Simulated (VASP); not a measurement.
# ScAlN2 (Pna2_1) in VASP: single point with PBE

Aim: the single point of ScAlN2 with PBE.

Program: VASP 6.6.1. These are calculated values, not measurements. Logs are shortened: lines on timing, memory, paths and dates and some standing lists are left out, and cuts for length are marked.

## Step 1: The cell of the first run

Symmetry: Pna2_1, No. 33, orthorhombic system. The conventional cell has a = 5.788 Å, b = 6.773 Å, c = 5.051 Å, α = 90.00°, β = 90.00°, γ = 90.00°. Within 2.7 Å of Sc (site symmetry 1) lie 4 N at 2.07 to 2.16 Å. Within 2.5 Å of Al (site symmetry 1) lie 4 N at 1.90 to 1.94 Å. Within 2.5 Å of N (site symmetry 1) lie 2 Al at 1.90 to 1.91 Å and 2 Sc at 2.07 to 2.08 Å. Within 2.6 Å of N (site symmetry 1) lie 2 Al at 1.93 to 1.94 Å and 2 Sc at 2.14 to 2.16 Å.

## Step 2: Single point, PBE

Input file INCAR:

```
SYSTEM = ScAlN2
ALGO     = Normal         ! electronic algorithm
EDIFF    = 1E-6           ! SCF threshold, eV
ENCUT    = 600            ! plane-wave cutoff, eV
GGA      = PE             ! functional
GGA_COMPAT= .FALSE.      
ISIF     = 2              ! what is computed and relaxed
ISMEAR   = 0              ! smearing method
LASPH    = .TRUE.         ! aspherical terms in the spheres
LCHARG   = .FALSE.        ! write CHGCAR
LREAL    = .FALSE.        ! projectors in reciprocal space
LWAVE    = .FALSE.        ! write WAVECAR
NBANDS   = 62             ! bands
NELM     = 120            ! most SCF steps
PREC     = Accurate       ! precision mode
SIGMA    = 0.1            ! smearing width, eV
```

Input file KPOINTS:

```
k-points
0
G
  4 4 4
  0 0 0
```

Input file POSCAR:

```
ScAlN2
1.0
    5.7879064537      0.0000000000      0.0000000000
    0.0000000000      6.7725937914      0.0000000000
    0.0000000000      0.0000000000      5.0514285796
Sc Al N
4 4 8
Direct
    0.4072016921      0.1240840389      0.4810293701
    0.9072016921      0.3759159611      0.4810293701
    0.0927983079      0.6240840389      0.9810293701
    0.5927983079      0.8759159611      0.9810293701
    0.4236209898      0.6261973249      0.4964837064
    0.5763790102      0.3738026751      0.9964837064
    0.9236209898      0.8738026751      0.4964837064
    0.0763790102      0.1261973249      0.9964837064
    0.4382336866      0.6101761948      0.8729948894
    0.5617663134      0.3898238052      0.3729948894
    0.5984842434      0.8598752081      0.4074920340
    0.4015157566      0.1401247919      0.9074920340
    0.9382336866      0.8898238052      0.8729948894
    0.0617663134      0.1101761948      0.3729948894
    0.9015157566      0.3598752081      0.9074920340
    0.0984842434      0.6401247919      0.4074920340
```

Potentials or basis: VASP PAW PBE potentials, release 64 (Sc_sv, Al, N).

Started as:

```
cat potpaw_PBE.64/Sc_sv/POTCAR potpaw_PBE.64/Al/POTCAR potpaw_PBE.64/N/POTCAR > POTCAR
mpirun -np 1 vasp_std > vasp.out
```

OUTCAR:

```text
SYSTEM = ScAlN2
   EDIFF = 1E-6
   ENCUT = 600
   GGA = PE
   ISIF = 2
   ISMEAR = 0
   LASPH = .TRUE.
   LREAL = .FALSE.
   NELM = 120
   PREC = Accurate

 ion  position               nearest neighbor table
   1  0.407  0.124  0.481-  14 2.07  10 2.08  11 2.14  12 2.16   8 3.11   6 3.13   4 3.22   4 3.22
                             8 3.23   6 3.26   7 3.27   2 3.36   2 3.36   5 3.37
   2  0.907  0.376  0.481-  10 2.07  14 2.08  16 2.14  15 2.16   6 3.11   8 3.13   3 3.22   3 3.22
                             6 3.23   8 3.26   5 3.27   1 3.36   1 3.36   7 3.37
   3  0.093  0.624  0.981-   9 2.07  13 2.08  15 2.14  16 2.16   5 3.11   7 3.13   2 3.22   2 3.22
                             5 3.23   7 3.26   6 3.27   4 3.36   4 3.36   8 3.37
   4  0.593  0.876  0.981-  13 2.07   9 2.08  12 2.14  11 2.16   7 3.11   5 3.13   1 3.22   1 3.22
                             7 3.23   5 3.26   8 3.27   3 3.36   3 3.36   6 3.37
   5  0.424  0.626  0.496-  10 1.90   9 1.91  11 1.93  16 1.94   3 3.11   4 3.13   6 3.18   6 3.18
                             3 3.23   4 3.26   2 3.27   7 3.34   7 3.34   1 3.37
   6  0.576  0.374  0.996-   9 1.90  10 1.91  12 1.93  15 1.94   2 3.11   1 3.13   5 3.18   5 3.18
                             2 3.23   1 3.26   3 3.27   8 3.34   8 3.34   4 3.37
   7  0.924  0.874  0.496-  14 1.90  13 1.91  16 1.93  11 1.94   4 3.11   3 3.13   8 3.18   8 3.18
                             4 3.23   3 3.26   1 3.27   5 3.34   5 3.34   2 3.37
   8  0.076  0.126  0.996-  13 1.90  14 1.91  15 1.93  12 1.94   1 3.11   2 3.13   7 3.18   7 3.18
                             1 3.23   2 3.26   4 3.27   6 3.34   6 3.34   3 3.37
   9  0.438  0.610  0.873-   6 1.90   5 1.91   3 2.07   4 2.08
  10  0.562  0.390  0.373-   5 1.90   6 1.91   2 2.07   1 2.08
  11  0.598  0.860  0.407-   5 1.93   7 1.94   1 2.14   4 2.16
  12  0.402  0.140  0.907-   6 1.93   8 1.94   4 2.14   1 2.16
  13  0.938  0.890  0.873-   8 1.90   7 1.91   4 2.07   3 2.08
  14  0.062  0.110  0.373-   7 1.90   8 1.91   1 2.07   2 2.08
  15  0.902  0.360  0.907-   8 1.93   6 1.94   3 2.14   2 2.16
  16  0.098  0.640  0.407-   7 1.93   5 1.94   2 2.14   3 2.16

  LATTYP: Found a simple orthorhombic cell.
 ALAT       =     5.0514285796
 B/A-ratio  =     1.1457959590
 C/A-ratio  =     1.3407284068

  Lattice vectors:

 A1 = (   0.0000000000,   0.0000000000,   5.0514285796)
 A2 = (   5.7879064537,   0.0000000000,   0.0000000000)
 A3 = (   0.0000000000,   6.7725937914,   0.0000000000)

Analysis of symmetry for initial positions (statically):
=====================================================================
 Subroutine PRICEL returns:
 Original cell was already a primitive cell.

 Routine SETGRP: Setting up the symmetry group for a
 simple orthorhombic supercell.

 Subroutine GETGRP returns: Found  4 space group operations
 (whereof  1 operations were pure point group operations)
 out of a pool of  8 trial point group operations.

The static configuration has the point symmetry C_1 .
 The point group associated with its full space group is C_2v.

Analysis of symmetry for dynamics (positions and initial velocities):
=====================================================================
 Subroutine PRICEL returns:
 Original cell was already a primitive cell.

 Routine SETGRP: Setting up the symmetry group for a
 simple orthorhombic supercell.

 Subroutine GETGRP returns: Found  4 space group operations
 (whereof  1 operations were pure point group operations)
 out of a pool of  8 trial point group operations.

The dynamic configuration has the point symmetry C_1 .
 The point group associated with its full space group is C_2v.

 Subroutine INISYM returns: Found  4 space group operations
 (whereof  1 operations are pure point group operations),
 and found     1 'primitive' translations

----------------------------------------------------------------------------------------

                                     Primitive cell

  volume of cell :     198.0117

  direct lattice vectors                    reciprocal lattice vectors
     5.787906454  0.000000000  0.000000000     0.172774043  0.000000000  0.000000000
     0.000000000  6.772593791  0.000000000     0.000000000  0.147653917  0.000000000
     0.000000000  0.000000000  5.051428580     0.000000000  0.000000000  0.197963801

  length of vectors
     5.787906454  6.772593791  5.051428580     0.172774043  0.147653917  0.197963801

  position of ions in fractional coordinates (direct lattice)
     0.407201692  0.124084039  0.481029370
     0.907201692  0.375915961  0.481029370
     0.092798308  0.624084039  0.981029370
     0.592798308  0.875915961  0.981029370
     0.423620990  0.626197325  0.496483706
     0.576379010  0.373802675  0.996483706
[... 42 lines left out ...]
     0.000000000  0.036913479  0.000000000     0.000000000  0.250000000  0.000000000
     0.000000000  0.000000000  0.049490950     0.000000000  0.000000000  0.250000000

  Length of vectors
     0.043193511  0.036913479  0.049490950

  Shift w.r.t. Gamma in fractional coordinates (k-lattice)
     0.000000000  0.000000000  0.000000000

 Subroutine IBZKPT returns following result:
 ===========================================

 Found     27 irreducible k-points:

 Following reciprocal coordinates:
            Coordinates               Weight
  0.000000  0.000000  0.000000      1.000000
  0.250000  0.000000  0.000000      2.000000
  0.500000  0.000000  0.000000      1.000000
  0.000000  0.250000  0.000000      2.000000
  0.250000  0.250000  0.000000      4.000000
  0.500000  0.250000  0.000000      2.000000
[... 16 lines left out ...]
  0.250000  0.250000  0.500000      4.000000
  0.500000  0.250000  0.500000      2.000000
 [... further k-points ...]
   k-points           NKPTS =     27   k-points in BZ     NKDIM =     27   number of bands    NBANDS=     62
   number of dos      NEDOS =    301   number of ions     NIONS =     16
   total plane-waves  NPLWV = 103680
   dimension x,y,z NGX =    48 NGY =   54 NGZ =   40
   dimension x,y,z NGXF=    96 NGYF=  108 NGZF=   80
   ions per type =               4   4   8
   NGX,Y,Z   is equivalent  to a cutoff of  13.79, 13.26, 13.16 a.u.
   NGXF,Y,Z  is equivalent  to a cutoff of  27.57, 26.51, 26.33 a.u.
 SYSTEM =  ScAlN2
   PREC   = accura    normal or accurate (medium, high low for compatibility)
   ISTART =      0    job   : 0-new  1-cont  2-samecut
   ICHARG =      2    charge: 1-file 2-atom 10-const
   ISPIN  =      1    spin polarized calculation?
   LNONCOLLINEAR =      F non collinear calculations
   LSORBIT =      F    spin-orbit coupling
   LASPH  =      T    aspherical Exc in radial PAW
   ENCUT  =  600.0 eV  44.10 Ry    6.64 a.u.  11.56 13.53 10.09*2*pi/ulx,y,z
   NELM   =    120;   NELMIN=  2; NELMDL= -5     # of ELM steps
   EDIFF  = 0.1E-05   stopping-criterion for ELM
   LREAL  =      F    real-space projection
   EDIFFG = 0.1E-04   stopping-criterion for IOM
   NSW    =      0    number of steps for IOM
   IBRION =     -1    ionic relax: 0-MD 1-quasi-New 2-CG
   NFREE  =      0    steps in history (QN), initial steepest desc. (CG)
   ISIF   =      2    stress and relaxation
   ISYM   =      2    0-nonsym 1-usesym 2-fastsym
   POTIM  = 0.5000    time-step for ionic-motion
   TEBEG  =    0.0;   TEEND  =   0.0 temperature during run
   PSTRESS=    0.0 pullay stress
   NELECT =      96.0000    total number of electrons
   NUPDOWN=      -1.0000    fix difference up-down
   EMIN   =  10.00;   EMAX   =-10.00  energy-range for DOS
   EFERMI =   0.00;   METHOD = LEGACY
   ISMEAR =     0;   SIGMA  =   0.10  broadening in eV -4-tet -1-fermi 0-gaus
   EFERMI_NEDOS =   21; number of points for ismear=-14 and -15
   IALGO  =     38    algorithm
   IMIX   =      4    mixing-type and parameters
     AMIX     =   0.40;   BMIX     =  1.00
     AMIX_MAG =   1.60;   BMIX_MAG =  1.00
  volume/ion in A,a.u.               =      12.38        83.52
  Fermi-wavevector in a.u.,A,eV,Ry     =   1.286081  2.430341 22.504096  1.654004
  Thomas-Fermi vector in A             =   2.418177
   LORBIT       =      0    0 simple, 1 ext, 2 COOP (PROOUT), +10 PAW based schemes
   GGA     = PE    functional components
   LHFCALC =     F    Hartree Fock is set to
   AEXX    =    0.0000 exact exchange contribution
   IVDW    =     0    specifies the selected vdW correction
   LEPSILON=     F    determine dielectric tensor
   LRPA    =     F    only Hartree local field effects (RPA)
 non-spin polarized calculation
 Gauss-broadening in eV      SIGMA  =   0.10
  energy-cutoff  :      600.00
  volume of cell :      198.01
 maximum number of plane-waves:      6656
 NGX is ok and might be reduce to    48
   NGX = 23   NGY = 27   NGZ = 21

 number of electron      95.9999998 magnetization

 Free energy of the ion-electron system (eV)
  ---------------------------------------------------
  ext. energy  EPLUGINS =         0.00000000
  ---------------------------------------------------
  free energy    TOTEN  =      -130.63523200 eV

  energy without entropy =     -130.63523200  energy(sigma->0) =     -130.63523200

 E-fermi :   4.7545     XC(G=0): -10.6815

 val. band max:        4.2255445926   @ k =   0.0000   0.0000   0.0000
 cond. band min:       7.2833841814   @ k =   0.2500   0.0000   0.0000
 fundamental gap:      3.0578395888
 Fermi energy:         4.7544776119

 k-point     1 :       0.0000    0.0000    0.0000
  band No.  band energies     occupation
      1     -43.0555      2.00000
      2     -43.0374      2.00000
      3     -43.0280      2.00000
      4     -43.0105      2.00000
      5     -21.8851      2.00000
      6     -21.8692      2.00000
[... 1501 lines left out ...]
     59       9.3288      0.00000
     60       9.3288      0.00000

 [... further k-points ...]

 [bands above 60 left out]

------------------------ aborting loop because EDIFF is reached ----------------------------------------

  FORCE on cell =-STRESS in cart. coord.  units (eV):
  Direction    XX          YY          ZZ          XY          YZ          ZX
  --------------------------------------------------------------------------------------
  -------------------------------------------------------------------------------------
  Total       -0.1446291      0.1200925     -0.4412013      0.0000000      0.0000000      0.0000000
  in kB       -1.1702418      0.9717082     -3.5699050      0.0000000      0.0000000      0.0000000
  external PRESSURE =      -1.2561462 kB  Pullay stress =       0.0000000 kB

 VOLUME and BASIS-vectors are now :
 -----------------------------------------------------------------------------
  energy-cutoff  :      600.00
  volume of cell :      198.01
      direct lattice vectors                 reciprocal lattice vectors
     5.787906454  0.000000000  0.000000000     0.172774043  0.000000000  0.000000000
     0.000000000  6.772593791  0.000000000     0.000000000  0.147653917  0.000000000
     0.000000000  0.000000000  5.051428580     0.000000000  0.000000000  0.197963801

 POSITION                                       TOTAL-FORCE (eV/Angst)
 -----------------------------------------------------------------------------------
      2.35685      0.84037      2.42989         0.007500     -0.007977      0.018176
      5.25080      2.54593      2.42989         0.007500      0.007977      0.018176
      0.53711      4.22667      4.95560        -0.007500     -0.007977      0.018176
      3.43106      5.93222      4.95560        -0.007500      0.007977      0.018176
      2.45188      4.24098      2.50795         0.009746      0.000132     -0.003906
      3.33603      2.53161      5.03367        -0.009746     -0.000132     -0.003906
[... 8 lines left out ...]
      5.21789      2.43729      4.58413        -0.051101     -0.055926      0.016708
      0.57002      4.33531      2.05842         0.051101      0.055926      0.016708
 -----------------------------------------------------------------------------------
    total drift:                               -0.000000      0.000000      0.000616

  FREE ENERGIE OF THE ION-ELECTRON SYSTEM (eV)
  ---------------------------------------------------
  free  energy   TOTEN  =      -130.6352319999 eV

  energy  without entropy=     -130.6352319999  energy(sigma->0) =     -130.63523200
```

It took 11 min on 1 thread of Oxide Virtual Turin-like, shared host; peak memory 0.48 GiB.

What came out:

| Item | Value |
| --- | --- |
| Free energy | -130.6352 eV |
| Pressure | -0.1 GPa |
| Largest force | 0.108 eV/Å |
| Band gap on the k mesh | 3.06 eV (least direct gap 3.13 eV) |

Forces on the atoms (eV/Å):
```
Sc   0.007 -0.008  0.018
Sc   0.007  0.008  0.018
Sc  -0.007 -0.008  0.018
Sc  -0.007  0.008  0.018
Al   0.010  0.000 -0.004
Al  -0.010  0.000 -0.004
Al   0.010  0.000 -0.004
Al  -0.010  0.000 -0.004
N    0.054 -0.089 -0.031
N   -0.054  0.089 -0.031
N    0.051 -0.056  0.017
N   -0.051  0.056  0.017
N    0.054  0.089 -0.031
N   -0.054 -0.089 -0.031
N   -0.051 -0.056  0.017
N    0.051  0.056  0.017
```
